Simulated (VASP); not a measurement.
# Mn (P6_3/mmc) in VASP: notebook, part 2 of 3

VASP 6.6.1. Earlier steps stand in the parts before.

## 3. Single point, r2SCAN (11.26 Å³/atom)

This run uses another cell than the first one, of 11.26 Å³/atom.

POSCAR

```
Mn
1.0
    2.5235477843      0.0000000000      0.0000000000
   -1.2617738921      2.1854564888      0.0000000000
    0.0000000000      0.0000000000      8.1647804874
Mn
4
Direct
    1.0000000000      1.0000000000      0.0000000000
    1.0000000000      0.0000000000      0.5000000000
    0.3333333333      0.6666666667      0.2500000000
    0.6666666667      0.3333333333      0.7500000000
```

INCAR.step1

```
PREC = Accurate
ENCUT = 520
ISMEAR = -1
SIGMA = 0.1
LREAL = F
LASPH = T
NELM = 100
NBANDS = 34
GGA = PE
ALGO = Normal
EDIFF = 1E-4
LWAVE = T
LCHARG = F
```

INCAR.step2

```
PREC = Accurate
ENCUT = 520
EDIFF = 1E-7
ISMEAR = -1
SIGMA = 0.1
LREAL = F
LASPH = T
NELM = 100
ALGO = Normal
ISIF = 2
LWAVE = F
LCHARG = F
METAGGA = R2SCAN
LMIXTAU = T
NBANDS = 34
ISTART = 1
```

KPOINTS

```
regular mesh
0
Gamma
  16 16 5
```

Potentials or basis: VASP PAW PBE potentials, release 64 (Mn_pv).

Started as:

```bash
cat potpaw_PBE.64/Mn_pv/POTCAR > POTCAR
cp INCAR.step1 INCAR
mpirun -np 1 vasp_std > vasp.out
cp INCAR.step2 INCAR
mpirun -np 1 vasp_std > vasp.out
```

OUTCAR:

```text
PREC = Accurate
   ENCUT = 520
   EDIFF = 1E-7
   ISMEAR = -1
   LREAL = F
   LASPH = T
   NELM = 100
   ISIF = 2
   METAGGA = R2SCAN
   ISTART = 1

 ion  position               nearest neighbor table
   1  0.000  0.000  0.000-   3 2.51   4 2.51   3 2.51   4 2.51   4 2.51   3 2.51
   2  0.000  0.000  0.500-   3 2.51   4 2.51   3 2.51   4 2.51   4 2.51   3 2.51
   3  0.333  0.667  0.250-   1 2.51   2 2.51   1 2.51   2 2.51   1 2.51   2 2.51
   4  0.667  0.333  0.750-   1 2.51   2 2.51   1 2.51   2 2.51   1 2.51   2 2.51

  LATTYP: Found a hexagonal cell.
[... 1090 lines left out ...]
  --------------------------------------------------------------------------------------
  -------------------------------------------------------------------------------------
  Total       -5.5270761     -5.5270761     -5.5595278     -0.0000000      0.0000000      0.0000000
  in kB     -196.6562788   -196.6562788   -197.8109276     -0.0000000      0.0000000      0.0000000
  external PRESSURE =    -197.0411617 kB  Pullay stress =       0.0000000 kB

 VOLUME and BASIS-vectors are now :
 -----------------------------------------------------------------------------
  energy-cutoff  :      520.00
  volume of cell :       45.03
      direct lattice vectors                 reciprocal lattice vectors
     2.523547784  0.000000000  0.000000000     0.396267511  0.228785154  0.000000000
    -1.261773892  2.185456489  0.000000000     0.000000000  0.457570309  0.000000000
     0.000000000  0.000000000  8.164780487     0.000000000  0.000000000  0.122477267

 POSITION                                       TOTAL-FORCE (eV/Angst)
 -----------------------------------------------------------------------------------
      0.00000      0.00000      0.00000         0.000000      0.000000     -0.000000
      0.00000      0.00000      4.08239         0.000000      0.000000     -0.000000
     -0.00000      1.45697      2.04120        -0.000000      0.000000      0.000000
      1.26177      0.72849      6.12359         0.000000     -0.000000      0.000000
 -----------------------------------------------------------------------------------
    total drift:                                0.000000     -0.000000      0.000000

  FREE ENERGIE OF THE ION-ELECTRON SYSTEM (eV)
  ---------------------------------------------------
  free  energy   TOTEN  =       -56.9643042143 eV

  energy  without entropy=      -56.7865494991  energy(sigma->0) =      -56.87542686
```

OUTCAR.step1:

```text
PREC = Accurate
   ENCUT = 520
   ISMEAR = -1
   LREAL = F
   LASPH = T
[... 1118 lines left out ...]
      0.00000      0.00000      0.00000        -0.000000      0.000000     -0.000000
      0.00000      0.00000      4.08239        -0.000000      0.000000     -0.000000
     -0.00000      1.45697      2.04120        -0.000000      0.000000      0.000000
      1.26177      0.72849      6.12359         0.000000     -0.000000      0.000000
 -----------------------------------------------------------------------------------
    total drift:                                0.000000     -0.000000      0.000000

  FREE ENERGIE OF THE ION-ELECTRON SYSTEM (eV)
  ---------------------------------------------------
  free  energy   TOTEN  =       -35.7787863456 eV

  energy  without entropy=      -35.5892783401  energy(sigma->0) =      -35.68403234
```

OSZICAR.step1:

```text
N       E                     dE             d eps       ncg     rms          rms(c)
DAV:   1     0.625173850929E+03    0.62517E+03   -0.29846E+04  6376   0.213E+03
DAV:   2    -0.163118875424E+01   -0.62681E+03   -0.60812E+03  6144   0.586E+02
DAV:   3    -0.414950294040E+02   -0.39864E+02   -0.37805E+02  6744   0.162E+02
DAV:   4    -0.427614905648E+02   -0.12665E+01   -0.12243E+01  7148   0.279E+01
DAV:   5    -0.427875759353E+02   -0.26085E-01   -0.26025E-01  6840   0.424E+00    0.253E+01
DAV:   6    -0.360971456701E+02    0.66904E+01   -0.56471E+01  6492   0.639E+01    0.445E+00
DAV:   7    -0.359729045827E+02    0.12424E+00   -0.27676E+00  6848   0.174E+01    0.634E+00
DAV:   8    -0.358205037109E+02    0.15240E+00   -0.81735E-01  7586   0.925E+00    0.177E+00
DAV:   9    -0.357900364834E+02    0.30467E-01   -0.26017E-02  7124   0.184E+00    0.859E-01
DAV:  10    -0.357790684880E+02    0.10968E-01   -0.12985E-02  7170   0.794E-01    0.175E-01
DAV:  11    -0.357788032034E+02    0.26528E-03   -0.15648E-03  6582   0.383E-01    0.340E-02
DAV:  12    -0.357787863456E+02    0.16858E-04   -0.60217E-05  3126   0.984E-02
   1 F= -.35778786E+02 E0= -.35684032E+02  d E =-.189508E+00
```

Wall time 19 min (1 thread of Intel Xeon Platinum 8375C at 2.90GHz (Ice Lake), shared host); peak memory 0.23 GiB.

What came out:

| Item | Value |
| --- | --- |
| Free energy | -56.9643 eV |
| Pressure | -19.7 GPa |
| Band gap on the k mesh | zero (bands 26 and 27 overlap by 1.97 eV) |

Stress tensor (GPa, compression positive):
```
-19.67   0.00   0.00
  0.00 -19.67   0.00
  0.00   0.00 -19.78
```

Caveat: the cell stands under tension; the PAW data sets were made with another functional, which shifts forces and pressure a little; the run has no spin polarisation. Spin polarisation is off, so any magnetic state and its effect on volume and gap are missing.

## 4. Single point, r2SCAN (11.67 Å³/atom)

This run uses another cell than the first one, of 11.67 Å³/atom.

POSCAR

```
Mn
1.0
    2.5543257906      0.0000000000      0.0000000000
   -1.2771628953      2.2121110242      0.0000000000
    0.0000000000      0.0000000000      8.2643607953
Mn
4
Direct
    1.0000000000      1.0000000000      0.0000000000
    1.0000000000      0.0000000000      0.5000000000
    0.3333333333      0.6666666667      0.2500000000
    0.6666666667      0.3333333333      0.7500000000
```

INCAR.step1

```
PREC = Accurate
ENCUT = 520
ISMEAR = -1
SIGMA = 0.1
LREAL = False
LASPH = True
NELM = 60
NBANDS = 34
GGA = PE
ALGO = Normal
EDIFF = 1E-4
LWAVE = True
LCHARG = False
```

INCAR.step2

```
PREC = Accurate
ENCUT = 520
EDIFF = 1E-6
ISMEAR = -1
SIGMA = 0.1
LREAL = False
LASPH = True
NELM = 60
ALGO = Normal
ISIF = 2
LWAVE = False
LCHARG = False
METAGGA = R2SCAN
LMIXTAU = True
NBANDS = 34
ISTART = 1
```

KPOINTS

```
Automatic mesh
0
Gamma
  16 16 5
```

Potentials or basis: VASP PAW PBE potentials, release 64 (Mn_pv).

Started as:

```bash
cat potpaw_PBE.64/Mn_pv/POTCAR > POTCAR
cp INCAR.step1 INCAR
mpirun -np 1 vasp_std > vasp.out
cp INCAR.step2 INCAR
mpirun -np 1 vasp_std > vasp.out
```

OUTCAR:

```text
PREC = Accurate
   ENCUT = 520
   EDIFF = 1E-6
   ISMEAR = -1
   LREAL = False
   LASPH = True
   NELM = 60
   ISIF = 2
   METAGGA = R2SCAN
   ISTART = 1

 ion  position               nearest neighbor table
   1  0.000  0.000  0.000-   3 2.54   4 2.54   3 2.54   4 2.54   4 2.54   3 2.54
   2  0.000  0.000  0.500-   3 2.54   4 2.54   3 2.54   4 2.54   4 2.54   3 2.54
   3  0.333  0.667  0.250-   1 2.54   2 2.54   1 2.54   2 2.54   1 2.54   2 2.54
   4  0.667  0.333  0.750-   1 2.54   2 2.54   1 2.54   2 2.54   1 2.54   2 2.54

  LATTYP: Found a hexagonal cell.
 ALAT       =     2.5543257906
 C/A-ratio  =     3.2354372436

  Lattice vectors:

 A1 = (   2.5543257906,   0.0000000000,   0.0000000000)
 A2 = (  -1.2771628953,   2.2121110242,   0.0000000000)
 A3 = (   0.0000000000,   0.0000000000,   8.2643607953)

Analysis of symmetry for initial positions (statically):
=====================================================================
 Subroutine PRICEL returns:
 Original cell was already a primitive cell.

 Routine SETGRP: Setting up the symmetry group for a
 hexagonal supercell.

 Subroutine GETGRP returns: Found 24 space group operations
 (whereof 12 operations were pure point group operations)
 out of a pool of 24 trial point group operations.

The static configuration has the point symmetry D_3d.
 The point group associated with its full space group is D_6h.

Analysis of symmetry for dynamics (positions and initial velocities):
=====================================================================
 Subroutine PRICEL returns:
 Original cell was already a primitive cell.

 Routine SETGRP: Setting up the symmetry group for a
 hexagonal supercell.

 Subroutine GETGRP returns: Found 24 space group operations
 (whereof 12 operations were pure point group operations)
 out of a pool of 24 trial point group operations.

The dynamic configuration has the point symmetry D_3d.
 The point group associated with its full space group is D_6h.

 Subroutine INISYM returns: Found 24 space group operations
 (whereof 12 operations are pure point group operations),
 and found     1 'primitive' translations

----------------------------------------------------------------------------------------

                                     Primitive cell

  volume of cell :      46.6974

  direct lattice vectors                    reciprocal lattice vectors
     2.554325791  0.000000000  0.000000000     0.391492739  0.226028438  0.000000000
    -1.277162895  2.212111024  0.000000000     0.000000000  0.452056876  0.000000000
     0.000000000  0.000000000  8.264360795     0.000000000  0.000000000  0.121001494

  length of vectors
     2.554325791  2.554325791  8.264360795     0.452056876  0.452056876  0.121001494

  position of ions in fractional coordinates (direct lattice)
     0.000000000  0.000000000  0.000000000
     0.000000000  0.000000000  0.500000000
     0.333333333  0.666666667  0.250000000
     0.666666667  0.333333333  0.750000000

  ion indices of the primitive-cell ions
   primitive index   ion index
                 1           1
                 2           2
                 3           3
                 4           4

----------------------------------------------------------------------------------------

[... 23 lines left out ...]

 Following reciprocal coordinates:
            Coordinates               Weight
  0.000000  0.000000  0.000000      1.000000
  0.062500 -0.000000  0.000000      6.000000
  0.125000 -0.000000  0.000000      6.000000
  0.187500 -0.000000  0.000000      6.000000
  0.250000 -0.000000  0.000000      6.000000
  0.312500 -0.000000  0.000000      6.000000
[... 16 lines left out ...]
  0.187500  0.187500  0.000000      6.000000
  0.250000  0.187500  0.000000     12.000000
 [... further k-points ...]
   k-points           NKPTS =     90   k-points in BZ     NKDIM =     90   number of bands    NBANDS=     34
   number of dos      NEDOS =    301   number of ions     NIONS =      4
   total plane-waves  NPLWV =  25600
   dimension x,y,z NGX =    20 NGY =   20 NGZ =   64
   dimension x,y,z NGXF=    40 NGYF=   40 NGZF=  128
   ions per type =               4
   NGX,Y,Z   is equivalent  to a cutoff of  13.02, 13.02, 12.87 a.u.
   NGXF,Y,Z  is equivalent  to a cutoff of  26.03, 26.03, 25.75 a.u.
 SYSTEM =  unknown system
   PREC   = accura    normal or accurate (medium, high low for compatibility)
   ISTART =      1    job   : 0-new  1-cont  2-samecut
   ICHARG =      0    charge: 1-file 2-atom 10-const
   ISPIN  =      1    spin polarized calculation?
   LNONCOLLINEAR =      F non collinear calculations
   LSORBIT =      F    spin-orbit coupling
   LASPH  =      T    aspherical Exc in radial PAW
   ENCUT  =  520.0 eV  38.22 Ry    6.18 a.u.   4.75  4.75 15.37*2*pi/ulx,y,z
   NELM   =     60;   NELMIN=  2; NELMDL=  0     # of ELM steps
   EDIFF  = 0.1E-05   stopping-criterion for ELM
   LREAL  =      F    real-space projection
   EDIFFG = 0.1E-04   stopping-criterion for IOM
   NSW    =      0    number of steps for IOM
   IBRION =     -1    ionic relax: 0-MD 1-quasi-New 2-CG
   NFREE  =      0    steps in history (QN), initial steepest desc. (CG)
   ISIF   =      2    stress and relaxation
   ISYM   =      2    0-nonsym 1-usesym 2-fastsym
   POTIM  = 0.5000    time-step for ionic-motion
   TEBEG  =    0.0;   TEEND  =   0.0 temperature during run
   PSTRESS=    0.0 pullay stress
   NELECT =      52.0000    total number of electrons
   NUPDOWN=      -1.0000    fix difference up-down
   EMIN   =  10.00;   EMAX   =-10.00  energy-range for DOS
   EFERMI =   0.00;   METHOD = LEGACY
   ISMEAR =    -1;   SIGMA  =   0.10  broadening in eV -4-tet -1-fermi 0-gaus
   EFERMI_NEDOS =   21; number of points for ismear=-14 and -15
   IALGO  =     38    algorithm
   IMIX   =      4    mixing-type and parameters
     AMIX     =   0.40;   BMIX     =  1.00
     AMIX_MAG =   1.60;   BMIX_MAG =  1.00
  volume/ion in A,a.u.               =      11.67        78.78
  Fermi-wavevector in a.u.,A,eV,Ry     =   1.696857  3.206594 39.175554  2.879322
  Thomas-Fermi vector in A             =   2.777643
   LORBIT       =      0    0 simple, 1 ext, 2 COOP (PROOUT), +10 PAW based schemes
   METAGGA = R2SCAN    functional components
   LHFCALC =     F    Hartree Fock is set to
   AEXX    =    0.0000 exact exchange contribution
   IVDW    =     0    specifies the selected vdW correction
   LEPSILON=     F    determine dielectric tensor
   LRPA    =     F    only Hartree local field effects (RPA)
 non-spin polarized calculation
  energy-cutoff  :      520.00
  volume of cell :       46.70
 maximum number of plane-waves:      1284
 NGX is ok and might be reduce to    20
   NGX =  9   NGY =  9   NGZ = 31

 number of electron      51.9999977 magnetization

 Free energy of the ion-electron system (eV)
  ---------------------------------------------------
  ext. energy  EPLUGINS =         0.00000000
  ---------------------------------------------------
  free energy    TOTEN  =       -56.72169985 eV

  energy without entropy =      -56.53391629  energy(sigma->0) =      -56.62780807

 E-fermi :   9.2153     XC(G=0): -14.8417

 val. band max:        9.2139498500   @ k =   0.3750   0.0625   0.4000
 cond. band min:       9.2202721734   @ k =   0.3750   0.1250   0.0000
 fundamental gap:      0.0063223234
 Fermi energy:         9.2153471161

 k-point     1 :       0.0000    0.0000    0.0000
  band No.  band energies     occupation
      1     -40.8379      2.00000
      2     -40.5613      2.00000
      3     -40.5042      2.00000
      4     -40.3083      2.00000
      5     -40.3082      2.00000
      6     -40.2693      2.00000
[... 877 lines left out ...]
     33      11.5848      0.00000
     34      12.2409      0.00000

 [... further k-points ...]

------------------------ aborting loop because EDIFF is reached ----------------------------------------

  FORCE on cell =-STRESS in cart. coord.  units (eV):
  Direction    XX          YY          ZZ          XY          YZ          ZX
  --------------------------------------------------------------------------------------
  -------------------------------------------------------------------------------------
  Total       -7.8306769     -7.8306769     -7.8457861      0.0000000      0.0000000      0.0000000
  in kB     -268.6689089   -268.6689089   -269.1873017      0.0000000      0.0000000      0.0000000
  external PRESSURE =    -268.8417065 kB  Pullay stress =       0.0000000 kB

 VOLUME and BASIS-vectors are now :
 -----------------------------------------------------------------------------
  energy-cutoff  :      520.00
  volume of cell :       46.70
      direct lattice vectors                 reciprocal lattice vectors
     2.554325791  0.000000000  0.000000000     0.391492739  0.226028438  0.000000000
    -1.277162895  2.212111024  0.000000000     0.000000000  0.452056876  0.000000000
     0.000000000  0.000000000  8.264360795     0.000000000  0.000000000  0.121001494

 POSITION                                       TOTAL-FORCE (eV/Angst)
 -----------------------------------------------------------------------------------
      0.00000      0.00000      0.00000         0.000000      0.000000      0.000000
      0.00000      0.00000      4.13218         0.000000      0.000000      0.000000
     -0.00000      1.47474      2.06609        -0.000000     -0.000000     -0.000000
      1.27716      0.73737      6.19827         0.000000      0.000000     -0.000000
 -----------------------------------------------------------------------------------
    total drift:                                0.000000     -0.000000      0.000000

  FREE ENERGIE OF THE ION-ELECTRON SYSTEM (eV)
  ---------------------------------------------------
  free  energy   TOTEN  =       -56.7216998525 eV

  energy  without entropy=      -56.5339162946  energy(sigma->0) =      -56.62780807
```

Run time: 14 min. Hardware: 1 thread of Intel Xeon Platinum 8375C at 2.90GHz (Ice Lake), shared host; peak memory 0.23 GiB.

What came out:

```yaml
Free_energy: -56.7217 eV
Pressure: -26.9 GPa
Band_gap_on_the_k_mesh: zero (bands 26 and 27 overlap by 1.87 eV)
```

Caveat: the cell stands under tension; the PAW data sets were made with another functional, which shifts forces and pressure a little; the run has no spin polarisation. Spin polarisation is off, so any magnetic state and its effect on volume and gap are missing.

(Continued in part 3 of 3.)
